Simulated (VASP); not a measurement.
# Al3BSb2 (Imm2) in VASP: single point with PBE

Aim: the single point of Al3BSb2 with PBE.

All numbers are computed with VASP 6.6.1; they aren't measurements. Logs are shortened: lines on timing, memory, paths and dates and some standing lists are left out, and cuts for length are marked.

## 1. The cell of the first run

The structure is orthorhombic, space group Imm2 (No. 44). Conventional cell: a = 3.324 Å, b = 12.737 Å, c = 6.482 Å, α = 90.00°, β = 90.00°, γ = 90.00°. Within 2.8 Å of Al (site symmetry m) lie 1 B at 2.07 Å and 3 Sb at 2.72 to 2.79 Å. Within 2.8 Å of Al (site symmetry mm2) lie 2 B at 2.14 Å and 2 Sb at 2.77 Å. B (site symmetry mm2) has 4 Al at 2.07 to 2.14 Å within 2.7 Å. Sb (site symmetry m) has 4 Al at 2.72 to 2.79 Å and 2 Sb at 3.32 Å within 3.6 Å.

## 2. Single point, PBE

INCAR

```
SYSTEM = Al3BSb2
PREC = Accurate
ENCUT = 520
EDIFF = 1E-6
ISMEAR = 0
SIGMA = 0.1
LREAL = .FALSE.
LASPH = .TRUE.
NELM = 80
ALGO = Normal
ISIF = 2
LWAVE = .FALSE.
LCHARG = .FALSE.
GGA = PE
NBANDS = 20
```

KPOINTS

```
regular mesh
0
G
  10 10 10
  0 0 0
```

POSCAR

```
Al3BSb2
1.0
   -1.6620389239      6.3684338057      3.2409915589
    1.6620389239     -6.3684338057      3.2409915589
    1.6620389239      6.3684338057     -3.2409915589
Al B Sb
3 1 2
Direct
    0.3232575667      0.1865283899      0.1367291767
    0.0497992132      0.1865283899      0.8632708233
    0.8056755602      0.3056755602      0.5000000000
    1.0141783857      1.0141783857      0.0000000000
    0.3634310170      0.0285446372      0.3348863799
    0.6936582573      0.0285446372      0.6651136201
```

Potentials or basis: VASP PAW PBE potentials, release 64 (Al, B, Sb).

Run with:

```bash
cat potpaw_PBE.64/Al/POTCAR potpaw_PBE.64/B/POTCAR potpaw_PBE.64/Sb/POTCAR > POTCAR
mpirun -np 1 vasp_std > vasp.out
```

OUTCAR:

```text
SYSTEM = Al3BSb2
   PREC = Accurate
   ENCUT = 520
   EDIFF = 1E-6
   ISMEAR = 0
   LREAL = .FALSE.
   LASPH = .TRUE.
   NELM = 80
   ISIF = 2
   GGA = PE

 ion  position               nearest neighbor table
   1  0.323  0.187  0.137-   4 2.07   5 2.72   6 2.79   6 2.79
   2  0.050  0.187  0.863-   4 2.07   6 2.72   5 2.79   5 2.79
   3  0.806  0.306  0.500-   4 2.14   4 2.14   6 2.77   5 2.77
   4  0.014  0.014  0.000-   2 2.07   1 2.07   3 2.14   3 2.14
   5  0.363  0.029  0.335-   1 2.72   3 2.77   2 2.79   2 2.79
   6  0.694  0.029  0.665-   2 2.72   3 2.77   1 2.79   1 2.79

  LATTYP: Found a body centered orthorhombic cell.
 ALAT       =     3.3240778478
 B/A-ratio  =     1.9500094205
 C/A-ratio  =     3.8316995554

  Lattice vectors:

 A1 = (   1.6620389239,  -6.3684338057,  -3.2409915589)
 A2 = (  -1.6620389239,  -6.3684338057,   3.2409915589)
 A3 = (  -1.6620389239,   6.3684338057,  -3.2409915589)

Analysis of symmetry for initial positions (statically):
=====================================================================
 Subroutine PRICEL returns:
 Original cell was already a primitive cell.

 Routine SETGRP: Setting up the symmetry group for a
 body centered orthorhombic supercell.

 Subroutine GETGRP returns: Found  4 space group operations
 (whereof  4 operations were pure point group operations)
 out of a pool of  8 trial point group operations.

The static configuration has the point symmetry C_2v.

Analysis of symmetry for dynamics (positions and initial velocities):
=====================================================================
 Subroutine PRICEL returns:
 Original cell was already a primitive cell.

 Routine SETGRP: Setting up the symmetry group for a
 body centered orthorhombic supercell.

 Subroutine GETGRP returns: Found  4 space group operations
 (whereof  4 operations were pure point group operations)
 out of a pool of  8 trial point group operations.

The dynamic configuration has the point symmetry C_2v.

 Subroutine INISYM returns: Found  4 space group operations
 (whereof  4 operations are pure point group operations),
 and found     1 'primitive' translations

----------------------------------------------------------------------------------------

                                     Primitive cell

  volume of cell :     137.2182

  direct lattice vectors                    reciprocal lattice vectors
    -1.662038924  6.368433806  3.240991559     0.000000000  0.078512239  0.154273774
     1.662038924 -6.368433806  3.240991559     0.300835313  0.000000000  0.154273774
     1.662038924  6.368433806 -3.240991559     0.300835313  0.078512239  0.000000000

  length of vectors
     7.336439791  7.336439791  7.336439791     0.173102771  0.338086206  0.310911655

  position of ions in fractional coordinates (direct lattice)
     0.323257567  0.186528390  0.136729177
     0.049799213  0.186528390  0.863270823
     0.805675560  0.305675560  0.500000000
     0.014178386  0.014178386  0.000000000
     0.363431017  0.028544637  0.334886380
     0.693658257  0.028544637  0.665113620

  ion indices of the primitive-cell ions
   primitive index   ion index
                 1           1
                 2           2
                 3           3
                 4           4
                 5           5
                 6           6

----------------------------------------------------------------------------------------

 KPOINTS: regular mesh

Automatic generation of k-mesh.
 Grid dimensions read from file:
 generate k-points for:   10   10   10

 Generating k-lattice:

  Cartesian coordinates                     Fractional coordinates (reciprocal lattice)
     0.000000000  0.007851224  0.015427377     0.100000000 -0.000000000  0.000000000
     0.030083531  0.000000000  0.015427377    -0.000000000  0.100000000  0.000000000
     0.030083531  0.007851224  0.000000000     0.000000000  0.000000000  0.100000000

  Length of vectors
     0.017310277  0.033808621  0.031091166

  Shift w.r.t. Gamma in fractional coordinates (k-lattice)
     0.000000000  0.000000000  0.000000000

 Subroutine IBZKPT returns following result:
 ===========================================

 Found    171 irreducible k-points:

 Following reciprocal coordinates:
            Coordinates               Weight
  0.000000  0.000000  0.000000      1.000000
  0.100000  0.000000  0.000000      4.000000
  0.200000  0.000000  0.000000      4.000000
  0.300000 -0.000000  0.000000      4.000000
  0.400000  0.000000  0.000000      4.000000
  0.500000  0.000000  0.000000      2.000000
[... 16 lines left out ...]
 -0.400000  0.200000  0.000000      8.000000
 -0.300000  0.200000 -0.000000      8.000000
 [... further k-points ...]
   k-points           NKPTS =    171   k-points in BZ     NKDIM =    171   number of bands    NBANDS=     20
   number of dos      NEDOS =    301   number of ions     NIONS =      6
   total plane-waves  NPLWV = 175616
   dimension x,y,z NGX =    56 NGY =   56 NGZ =   56
   dimension x,y,z NGXF=   112 NGYF=  112 NGZF=  112
   ions per type =               3   1   2
   NGX,Y,Z   is equivalent  to a cutoff of  12.69, 12.69, 12.69 a.u.
   NGXF,Y,Z  is equivalent  to a cutoff of  25.38, 25.38, 25.38 a.u.
 SYSTEM =  Al3BSb2
   PREC   = accura    normal or accurate (medium, high low for compatibility)
   ISTART =      0    job   : 0-new  1-cont  2-samecut
   ICHARG =      2    charge: 1-file 2-atom 10-const
   ISPIN  =      1    spin polarized calculation?
   LNONCOLLINEAR =      F non collinear calculations
   LSORBIT =      F    spin-orbit coupling
   LASPH  =      T    aspherical Exc in radial PAW
   ENCUT  =  520.0 eV  38.22 Ry    6.18 a.u.  13.64 13.64 13.64*2*pi/ulx,y,z
   NELM   =     80;   NELMIN=  2; NELMDL= -5     # of ELM steps
   EDIFF  = 0.1E-05   stopping-criterion for ELM
   LREAL  =      F    real-space projection
   EDIFFG = 0.1E-04   stopping-criterion for IOM
   NSW    =      0    number of steps for IOM
   IBRION =     -1    ionic relax: 0-MD 1-quasi-New 2-CG
   NFREE  =      0    steps in history (QN), initial steepest desc. (CG)
   ISIF   =      2    stress and relaxation
   ISYM   =      2    0-nonsym 1-usesym 2-fastsym
   POTIM  = 0.5000    time-step for ionic-motion
   TEBEG  =    0.0;   TEEND  =   0.0 temperature during run
   PSTRESS=    0.0 pullay stress
   NELECT =      22.0000    total number of electrons
   NUPDOWN=      -1.0000    fix difference up-down
   EMIN   =  10.00;   EMAX   =-10.00  energy-range for DOS
   EFERMI =   0.00;   METHOD = LEGACY
   ISMEAR =     0;   SIGMA  =   0.10  broadening in eV -4-tet -1-fermi 0-gaus
   EFERMI_NEDOS =   21; number of points for ismear=-14 and -15
   IALGO  =     38    algorithm
   IMIX   =      4    mixing-type and parameters
     AMIX     =   0.40;   BMIX     =  1.00
     AMIX_MAG =   1.60;   BMIX_MAG =  1.00
  volume/ion in A,a.u.               =      22.87       154.33
  Fermi-wavevector in a.u.,A,eV,Ry     =   0.889362  1.680650 10.761725  0.790964
  Thomas-Fermi vector in A             =   2.010912
   LORBIT       =      0    0 simple, 1 ext, 2 COOP (PROOUT), +10 PAW based schemes
   GGA     = PE    functional components
   LHFCALC =     F    Hartree Fock is set to
   AEXX    =    0.0000 exact exchange contribution
   IVDW    =     0    specifies the selected vdW correction
   LEPSILON=     F    determine dielectric tensor
   LRPA    =     F    only Hartree local field effects (RPA)
 non-spin polarized calculation
 Gauss-broadening in eV      SIGMA  =   0.10
  energy-cutoff  :      520.00
  volume of cell :      137.22
 maximum number of plane-waves:      3729
   NGX = 27   NGY = 27   NGZ = 27

 number of electron      22.0000000 magnetization

 Free energy of the ion-electron system (eV)
  ---------------------------------------------------
  ext. energy  EPLUGINS =         0.00000000
  ---------------------------------------------------
  free energy    TOTEN  =       -25.25108771 eV

  energy without entropy =      -25.24701917  energy(sigma->0) =      -25.24905344

 E-fermi :   5.5387     XC(G=0):  -9.2091

 val. band max:        5.5218957363   @ k =   0.2000   0.1000   0.1000
 cond. band min:       5.5453082360   @ k =   0.5000   0.5000   0.4000
 fundamental gap:      0.0234124997
 Fermi energy:         5.5386997018

 k-point     1 :       0.0000    0.0000    0.0000
  band No.  band energies     occupation
      1      -5.7242      2.00000
      2      -4.2066      2.00000
      3      -2.5003      2.00000
      4      -0.5574      2.00000
      5      -0.0985      2.00000
      6       1.3798      2.00000
[... 12 lines left out ...]
     19      11.3109      0.00000
     20      11.9200      0.00000

 k-point     2 :       0.1000    0.0000    0.0000
  band No.  band energies     occupation
      1      -5.6926      2.00000
      2      -4.2498      2.00000
      3      -2.5603      2.00000
      4      -0.5696      2.00000
      5      -0.1119      2.00000
      6       1.5402      2.00000
[... 12 lines left out ...]
     19      11.1458      0.00000
     20      11.7860      0.00000

 k-point     3 :       0.2000    0.0000    0.0000
  band No.  band energies     occupation
      1      -5.5999      2.00000
      2      -4.3681      2.00000
      3      -2.7281      2.00000
      4      -0.5484      2.00000
      5      -0.0999      2.00000
      6       1.9095      2.00000
[... 12 lines left out ...]
     19      11.1842      0.00000
     20      11.4938      0.00000

 k-point     4 :       0.3000   -0.0000    0.0000
  band No.  band energies     occupation
      1      -5.4537      2.00000
      2      -4.5384      2.00000
      3      -2.9385      2.00000
      4      -0.5616      2.00000
      5       0.1336      2.00000
      6       2.3823      2.00000
[... 429 lines left out ...]
 k-point    23 :      -0.4000    0.2000    0.0000
  band No.  band energies     occupation
      1      -5.0368      2.00000
      2      -3.9886      2.00000
      3      -2.4199      2.00000
      4       0.0667      2.00000
      5       0.4294      2.00000
      6       2.5141      2.00000
[... 12 lines left out ...]
     19      10.6861      0.00000
     20      11.2476      0.00000

 k-point    24 :      -0.3000    0.2000   -0.0000
  band No.  band energies     occupation
      1      -5.1474      2.00000
      2      -3.8590      2.00000
      3      -2.2300      2.00000
      4      -0.0561      2.00000
      5       0.4101      2.00000
      6       2.1654      2.00000
[... 12 lines left out ...]
     19      10.9334      0.00000
     20      11.2441      0.00000

 [... further k-points ...]

------------------------ aborting loop because EDIFF is reached ----------------------------------------

  FORCE on cell =-STRESS in cart. coord.  units (eV):
  Direction    XX          YY          ZZ          XY          YZ          ZX
  --------------------------------------------------------------------------------------
  -------------------------------------------------------------------------------------
  Total        0.0343395      0.1036618      0.1014285      0.0000000      0.0000000      0.0000000
  in kB        0.4009522      1.2103681      1.1842925      0.0000000      0.0000000      0.0000000
  external PRESSURE =       0.9318709 kB  Pullay stress =       0.0000000 kB

 VOLUME and BASIS-vectors are now :
 -----------------------------------------------------------------------------
  energy-cutoff  :      520.00
  volume of cell :      137.22
      direct lattice vectors                 reciprocal lattice vectors
    -1.662038924  6.368433806  3.240991559     0.000000000  0.078512239  0.154273774
     1.662038924 -6.368433806  3.240991559     0.300835313  0.000000000  0.154273774
     1.662038924  6.368433806 -3.240991559     0.300835313  0.078512239  0.000000000

 POSITION                                       TOTAL-FORCE (eV/Angst)
 -----------------------------------------------------------------------------------
     -0.00000      1.74150      1.20907        -0.000000     -0.012206     -0.012522
      1.66204      4.62693     -2.03192        -0.000000      0.012206     -0.012522
      0.00000      6.36843      1.98138         0.000000      0.000000      0.016047
      0.00000      0.00000      0.09190        -0.000000      0.000000     -0.005776
      0.00000      4.26540      0.18503         0.000000      0.002095      0.007387
      0.00000      8.47146      0.18503         0.000000     -0.002095      0.007387
 -----------------------------------------------------------------------------------
    total drift:                                0.000000      0.000000     -0.001222

  FREE ENERGIE OF THE ION-ELECTRON SYSTEM (eV)
  ---------------------------------------------------
  free  energy   TOTEN  =       -25.2510877076 eV

  energy  without entropy=      -25.2470191682  energy(sigma->0) =      -25.24905344
```

It took 10 min on 1 thread of AMD EPYC 9R45 (Zen 5), shared host; peak memory 0.72 GiB.

Results:

```yaml
Free_energy: -25.2511 eV
Pressure: 0.1 GPa
Largest_force: 0.017 eV/Å
Band_gap_on_the_k_mesh: zero (bands 11 and 12 overlap by 3.49 eV)
```

Forces on the atoms (eV/Å):
```
Al   0.000 -0.012 -0.013
Al   0.000  0.012 -0.013
Al   0.000  0.000  0.016
B    0.000  0.000 -0.006
Sb   0.000  0.002  0.007
Sb   0.000 -0.002  0.007
```

Caveat: spin-orbit coupling is left out, which moves the levels of the heavy elements.

The gap in the log of VASP goes by the Fermi energy; the results here count the filled bands.